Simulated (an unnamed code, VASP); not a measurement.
**Ga in VASP and in the unnamed code**

```
Ga
1.0
     2.25535   -3.82240    0.00000
     2.25535    3.82240    0.00000
     0.00000    0.00000    4.56187
Ga
4
Cartesian
  2.2553 2.6566 0.3581
  2.2553 -1.1658 1.9228
  2.2553 -2.6566 4.2038
  2.2553 1.1658 2.6390
```

Change from the starting cell: zz strain of +1 %.

Alike in both runs: task single point; functional PBE; k mesh 9 × 9 × 8; occupations fermi-dirac, width 0.05 eV; no spin polarisation.

|  | VASP | unnamed code |
| --- | --- | --- |
| version | VASP 6.6.1 | unnamed code |
| potentials or method | VASP PAW PBE potentials, release 64 (Ga_d), cutoff 520 eV | all-electron LAPW, scalar-relativistic |

```tsv
	VASP	unnamed code	unnamed code less VASP
pressure (GPa)	1.8	1.7	-0.10
traceless stress, the component that is largest in VASP (GPa)	2.00	1.96	-0.033
rms of the force components (eV/Å)	0.268	0.267	-0.0009
```

Atom by atom the forces differ by 0.001 eV/Å (rms over components). The unnamed code ran all-electron here, and VASP with PAW potentials.

How long it took:

- unnamed code: 176 s of wall time on 1 thread of an Arm Neoverse V1, started by `dft run input.yaml --threads 1 --pin off --max-ram 6144MiB --backend cpu --events-out ev --progress --plain --runs-dir out`.

Each time is that of a single run on a host shared with other jobs, which can slow it. A run may also have computed things that aren't shown. The unnamed code was a development build.
